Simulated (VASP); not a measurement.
# Fe (Fm-3m) in VASP: notebook

Fe is run at these levels: PBE; tasks: single point.

Everything below comes from runs of VASP 6.6.1. Logs are shortened: lines on timing, memory, paths and dates and some standing lists are left out, and cuts for length are marked.

## 1. The cell of the first run

It takes space group Fm-3m (No. 225, cubic). The conventional cell has a = 3.639 Å, b = 3.639 Å, c = 3.639 Å, α = 90.00°, β = 90.00°, γ = 90.00°. Fe (site symmetry m-3m) has 12 Fe at 2.57 Å within 3.4 Å.

## 2. Single point, PBE

File INCAR:

```
  ALGO = Normal
  EDIFF = 1E-6
  ENCUT = 520
  GGA = PE
  ISIF = 2
  ISMEAR = -1
  LASPH = True
  LCHARG = False
  LREAL = False
  LWAVE = False
  NBANDS = 15
  NELM = 80
  PREC = Accurate
  SIGMA = 0.05
```

File KPOINTS:

```
k-points
0
Gamma
  12 12 6
```

File POSCAR:

```
Fe
1.0
    0.0000000000      1.8195000000      1.8195000000
    1.8195000000      0.0000000000      1.8195000000
    3.6390000000      3.6390000000      0.0000000000
Fe
2
Direct
    0.0000000000      0.0000000000      0.0000000000
    0.0000000000      0.0000000000      0.5000000000
```

Potentials or basis: VASP PAW PBE potentials, release 64 (Fe).

Launch:

```
cat potpaw_PBE.64/Fe/POTCAR > POTCAR
mpirun -np 1 vasp_std > vasp.out
```

OUTCAR:

```text
EDIFF = 1E-6
   ENCUT = 520
   GGA = PE
   ISIF = 2
   ISMEAR = -1
   LASPH = True
   LREAL = False
   NELM = 80
   PREC = Accurate

 ion  position               nearest neighbor table
   1  0.000  0.000  0.000-   2 2.57   2 2.57   2 2.57   2 2.57   2 2.57   2 2.57
   2  0.000  0.000  0.500-   1 2.57   1 2.57   1 2.57   1 2.57   1 2.57   1 2.57

  LATTYP: Found a trigonal (rhomboedric) cell.
 ALAT       =     4.4568465870
 COS(alpha) =     0.8333333333

  Lattice vectors:

 A1 = (   3.6390000000,   1.8195000000,  -1.8195000000)
 A2 = (   1.8195000000,   1.8195000000,  -3.6390000000)
 A3 = (   1.8195000000,   3.6390000000,  -1.8195000000)

Analysis of symmetry for initial positions (statically):
=====================================================================
 Subroutine PRICEL returns following result:

  LATTYP: Found a face centered cubic cell.
 ALAT       =     3.6390000000

  Lattice vectors:

 A1 = (   0.0000000000,   1.8195000000,   1.8195000000)
 A2 = (   1.8195000000,   0.0000000000,   1.8195000000)
 A3 = (   1.8195000000,   1.8195000000,   0.0000000000)

   2 primitive cells build up your supercell.

 Routine SETGRP: Setting up the symmetry group for a
 trigonal (rhombohedral) supercell.

 Subroutine GETGRP returns: Found 12 space group operations
 (whereof 12 operations were pure point group operations)
 out of a pool of 12 trial point group operations.

The static configuration has the point symmetry D_3d.

Analysis of symmetry for dynamics (positions and initial velocities):
=====================================================================
 Subroutine PRICEL returns following result:

  LATTYP: Found a face centered cubic cell.
 ALAT       =     3.6390000000

  Lattice vectors:

 A1 = (   0.0000000000,   1.8195000000,   1.8195000000)
 A2 = (   1.8195000000,   0.0000000000,   1.8195000000)
 A3 = (   1.8195000000,   1.8195000000,   0.0000000000)

   2 primitive cells build up your supercell.

 Routine SETGRP: Setting up the symmetry group for a
 trigonal (rhombohedral) supercell.

 Subroutine GETGRP returns: Found 12 space group operations
 (whereof 12 operations were pure point group operations)
 out of a pool of 12 trial point group operations.

The dynamic configuration has the point symmetry D_3d.

 Subroutine INISYM returns: Found 12 space group operations
 (whereof 12 operations are pure point group operations),
 and found     2 'primitive' translations

[... 117 lines left out ...]
   ISIF   =      2    stress and relaxation
   ISYM   =      2    0-nonsym 1-usesym 2-fastsym
   POTIM  = 0.5000    time-step for ionic-motion
   TEBEG  =    0.0;   TEEND  =   0.0 temperature during run
   PSTRESS=    0.0 pullay stress
   NELECT =      16.0000    total number of electrons
   NUPDOWN=      -1.0000    fix difference up-down
   EMIN   =  10.00;   EMAX   =-10.00  energy-range for DOS
   EFERMI =   0.00;   METHOD = LEGACY
   ISMEAR =    -1;   SIGMA  =   0.05  broadening in eV -4-tet -1-fermi 0-gaus
   EFERMI_NEDOS =   21; number of points for ismear=-14 and -15
   IALGO  =     38    algorithm
   IMIX   =      4    mixing-type and parameters
     AMIX     =   0.40;   BMIX     =  1.00
     AMIX_MAG =   1.60;   BMIX_MAG =  1.00
  volume/ion in A,a.u.               =      12.05        81.30
  Fermi-wavevector in a.u.,A,eV,Ry     =   1.428267  2.699033 27.755163  2.039947
  Thomas-Fermi vector in A             =   2.548347
   LORBIT       =      0    0 simple, 1 ext, 2 COOP (PROOUT), +10 PAW based schemes
   GGA     = PE    functional components
   LHFCALC =     F    Hartree Fock is set to
   AEXX    =    0.0000 exact exchange contribution
   IVDW    =     0    specifies the selected vdW correction
   LEPSILON=     F    determine dielectric tensor
   LRPA    =     F    only Hartree local field effects (RPA)
 non-spin polarized calculation
  energy-cutoff  :      520.00
  volume of cell :       24.09
 maximum number of plane-waves:       663
   NGX =  9   NGY =  9   NGZ = 19

 number of electron      16.0000013 magnetization

 Free energy of the ion-electron system (eV)
  ---------------------------------------------------
  ext. energy  EPLUGINS =         0.00000000
  ---------------------------------------------------
  free energy    TOTEN  =       -15.75829517 eV

  energy without entropy =      -15.73115013  energy(sigma->0) =      -15.74472265

 E-fermi :   5.1112     XC(G=0): -12.8394

 val. band max:        5.0927948934   @ k =   0.0833   0.0833   0.0000
 cond. band min:       5.1254001573   @ k =   0.3333   0.0000   0.1667
 fundamental gap:      0.0326052638
 Fermi energy:         5.1112322925

 k-point     1 :       0.0000    0.0000    0.0000
  band No.  band energies     occupation
      1      -2.8026      2.00000
      2       1.1224      2.00000
      3       3.7586      2.00000
      4       3.7586      2.00000
      5       3.8251      2.00000
      6       3.8251      2.00000
      7       3.8251      2.00000
      8       5.0404      1.60988
      9       5.0404      1.60988
     10       5.3583      0.01418
     11       5.8786      0.00000
     12       5.8786      0.00000
     13      11.9604      0.00000
     14      25.7213      0.00000
[... 401 lines left out ...]
      2       1.7078      2.00000
      3       2.1501      2.00000
      4       3.2113      2.00000
      5       3.9020      2.00000
      6       4.1731      2.00000
      7       4.4477      2.00000
      8       5.4184      0.00429
      9       5.7289      0.00001
     10       6.0037      0.00000
     11       8.2461      0.00000
     12       9.8011      0.00000
     13      12.3032      0.00000
     14      15.6096      0.00000
     15      16.3370      0.00000

 [... further k-points ...]

------------------------ aborting loop because EDIFF is reached ----------------------------------------

  FORCE on cell =-STRESS in cart. coord.  units (eV):
  Direction    XX          YY          ZZ          XY          YZ          ZX
  --------------------------------------------------------------------------------------
  -------------------------------------------------------------------------------------
  Total       -4.7744305     -4.7744305     -4.7744305      0.0000011     -0.0000011     -0.0000011
  in kB     -317.4797168   -317.4797168   -317.4797168      0.0000757     -0.0000757     -0.0000757
  external PRESSURE =    -317.4797168 kB  Pullay stress =       0.0000000 kB

 VOLUME and BASIS-vectors are now :
 -----------------------------------------------------------------------------
  energy-cutoff  :      520.00
  volume of cell :       24.09
      direct lattice vectors                 reciprocal lattice vectors
     0.000000000  1.819500000  1.819500000    -0.274800769  0.274800769  0.274800769
     1.819500000  0.000000000  1.819500000     0.274800769 -0.274800769  0.274800769
     3.639000000  3.639000000  0.000000000     0.137400385  0.137400385 -0.137400385

 POSITION                                       TOTAL-FORCE (eV/Angst)
 -----------------------------------------------------------------------------------
      0.00000      0.00000      0.00000        -0.000000     -0.000000     -0.000000
      1.81950      1.81950      0.00000         0.000000      0.000000      0.000000
 -----------------------------------------------------------------------------------
    total drift:                               -0.000000     -0.000000      0.000000

  FREE ENERGIE OF THE ION-ELECTRON SYSTEM (eV)
  ---------------------------------------------------
  free  energy   TOTEN  =       -15.7582951747 eV

  energy  without entropy=      -15.7311501311  energy(sigma->0) =      -15.74472265
```

It took 15 s on 1 thread of Intel Xeon 6975P-C (Granite Rapids), shared host; peak memory 0.16 GiB.

Results:

```yaml
Free_energy: -15.7583 eV
Pressure: -31.7 GPa
Band_gap_on_the_k_mesh: zero (band 8 reaches 5.88 eV, above the bottom of band 9 at 4.56 eV)
```

Caveat: the run has no spin polarisation.

## 3. Single point, PBE, collinear spin, ferromagnetic start

File INCAR:

```
SYSTEM = Fe
ALGO = Normal ; EDIFF = 1E-7
ENCUT = 520 ; GGA = PE
ISIF = 2 ; ISMEAR = -1
ISPIN = 2 ; LASPH = .True.
LCHARG = .True. ; LELF = .True.
LMAXMIX = 4 ; LORBIT = 11
LREAL = .False. ; LVHAR = .True.
LWAVE = .False. ; MAGMOM = 4 4
NBANDS = 19 ; NELM = 150
PREC = Accurate ; SIGMA = 0.05
```

File KPOINTS:

```
k-points
0
Gamma
  12 12 6
  0 0 0
```

POSCAR is that of step 2.

Potentials or basis: VASP PAW PBE potentials, release 64 (Fe).

Launch:

```
cat potpaw_PBE.64/Fe/POTCAR > POTCAR
mpirun -np 1 vasp_std > vasp.out
```

OUTCAR:

```text
SYSTEM = Fe
   EDIFF = 1E-7
   ENCUT = 520
   GGA = PE
   ISIF = 2
   ISMEAR = -1
   ISPIN = 2
   LASPH = .True.
   LORBIT = 11
   LREAL = .False.
   NELM = 150
   PREC = Accurate

 ion  position               nearest neighbor table
   1  0.000  0.000  0.000-   2 2.57   2 2.57   2 2.57   2 2.57   2 2.57   2 2.57
   2  0.000  0.000  0.500-   1 2.57   1 2.57   1 2.57   1 2.57   1 2.57   1 2.57

  LATTYP: Found a trigonal (rhomboedric) cell.
 ALAT       =     4.4568465870
 COS(alpha) =     0.8333333333

  Lattice vectors:

 A1 = (   3.6390000000,   1.8195000000,  -1.8195000000)
 A2 = (   1.8195000000,   1.8195000000,  -3.6390000000)
 A3 = (   1.8195000000,   3.6390000000,  -1.8195000000)

[... 1316 lines left out ...]
 -----------------------------------------------------------------------------
  energy-cutoff  :      520.00
  volume of cell :       24.09
      direct lattice vectors                 reciprocal lattice vectors
     0.000000000  1.819500000  1.819500000    -0.274800769  0.274800769  0.274800769
     1.819500000  0.000000000  1.819500000     0.274800769 -0.274800769  0.274800769
     3.639000000  3.639000000  0.000000000     0.137400385  0.137400385 -0.137400385

 POSITION                                       TOTAL-FORCE (eV/Angst)
 -----------------------------------------------------------------------------------
      0.00000      0.00000      0.00000         0.000000      0.000000     -0.000000
      1.81950      1.81950      0.00000        -0.000000     -0.000000      0.000000
 -----------------------------------------------------------------------------------
    total drift:                               -0.000000     -0.000000      0.000000

  FREE ENERGIE OF THE ION-ELECTRON SYSTEM (eV)
  ---------------------------------------------------
  free  energy   TOTEN  =       -16.1741514554 eV

  energy  without entropy=      -16.1528976490  energy(sigma->0) =      -16.16352455

 total charge

# of ion       s       p       d       tot
------------------------------------------
    1        0.471   0.497   6.185   7.153
    2        0.471   0.497   6.185   7.153
--------------------------------------------------
tot          0.943   0.995  12.369  14.306

 magnetization (x)

# of ion       s       p       d       tot
------------------------------------------
    1       -0.017  -0.050   2.633   2.566
    2       -0.017  -0.050   2.633   2.566
--------------------------------------------------
tot         -0.035  -0.100   5.266   5.131
```

OSZICAR:

```text
N       E                     dE             d eps       ncg     rms          rms(c)
DAV:   1     0.776810814624E+02    0.77681E+02   -0.77255E+03  7952   0.112E+03
DAV:   2    -0.138291864062E+02   -0.91510E+02   -0.81554E+02  7493   0.199E+02
DAV:   3    -0.172350981016E+02   -0.34059E+01   -0.32775E+01  8268   0.497E+01
DAV:   4    -0.172628645512E+02   -0.27766E-01   -0.27756E-01  8443   0.419E+00
DAV:   5    -0.172631753642E+02   -0.31081E-03   -0.31081E-03  8391   0.411E-01    0.160E+01
DAV:   6    -0.162774416840E+02    0.98573E+00   -0.62757E+00  8064   0.502E+01    0.778E+00
DAV:   7    -0.161983057172E+02    0.79136E-01   -0.63908E-01  8687   0.133E+01    0.500E+00
DAV:   8    -0.161880633280E+02    0.10242E-01   -0.18943E-02  9573   0.104E+00    0.208E+00
DAV:   9    -0.161731980668E+02    0.14865E-01   -0.55577E-03 10417   0.110E+00    0.488E-01
DAV:  10    -0.161741273155E+02   -0.92925E-03   -0.21851E-03  9335   0.554E-01    0.797E-02
DAV:  11    -0.161741541010E+02   -0.26786E-04   -0.73653E-05  9241   0.110E-01    0.503E-02
DAV:  12    -0.161741502478E+02    0.38532E-05   -0.44930E-06  8216   0.173E-02    0.122E-02
DAV:  13    -0.161741511253E+02   -0.87752E-06   -0.26071E-06  8175   0.145E-02    0.954E-03
DAV:  14    -0.161741514294E+02   -0.30405E-06   -0.99582E-07  7902   0.111E-02    0.395E-03
DAV:  15    -0.161741514554E+02   -0.26023E-07   -0.23721E-08  5075   0.250E-03
   1 F= -.16174151E+02 E0= -.16163525E+02  d E =-.212538E-01  mag=     5.1342
```

Run time: 42 s. Hardware: 1 thread of Intel Xeon 6975P-C (Granite Rapids), shared host; peak memory 0.19 GiB.

What came out:

* Free energy: -16.1742 eV
* Pressure: -0.9 GPa
* Net moment: 5.13 μB per cell
* Site moments: Fe +2.57 μB
* Valence electrons inside the program's atomic spheres: Fe 7.15

Levels at points of the mesh, in eV from the Fermi level:
Spin up:
| k point | band 8 | band 9 | band 10 | band 11 | band 12 | band 13 | band 14 | band 15 |
| --- | --- | --- | --- | --- | --- | --- | --- | --- |
| (0.00, 0.00, 0.00) | -1.47 | -1.47 | -0.55 | -0.55 | -0.16 | 5.96 | 20.38 | 21.75 |
| (0.50, 0.00, 0.00) | -0.55 | -0.27 | -0.27 | -0.16 | 2.45 | 5.96 | 9.18 | 14.01 |
| (0.00, 0.00, 0.50) | -2.29 | -1.30 | -1.30 | -1.30 | -1.30 | 13.91 | 13.91 | 21.94 |
| (0.50, 0.00, 0.50) | -1.68 | -0.48 | -0.48 | 2.41 | 2.41 | 8.38 | 8.38 | 13.99 |
Spin down:
| k point | band 1 | band 2 | band 3 | band 4 | band 5 | band 6 | band 7 | band 8 | band 9 | band 10 |
| --- | --- | --- | --- | --- | --- | --- | --- | --- | --- | --- |
| (0.00, 0.00, 0.00) | -8.13 | -3.46 | -0.10 | -0.10 | -0.10 | -0.07 | -0.07 | -0.02 | 1.50 | 1.50 |
| (0.50, 0.00, 0.00) | -3.46 | -3.19 | -2.45 | -0.07 | -0.07 | -0.02 | 2.28 | 2.28 | 2.40 | 2.42 |
| (0.00, 0.00, 0.50) | -5.97 | -5.97 | -0.76 | -0.76 | 0.19 | 0.19 | 0.19 | 0.19 | 1.53 | 1.53 |
| (0.50, 0.00, 0.50) | -2.66 | -2.66 | -1.78 | -1.78 | -0.42 | -0.42 | 1.01 | 1.01 | 2.35 | 2.35 |
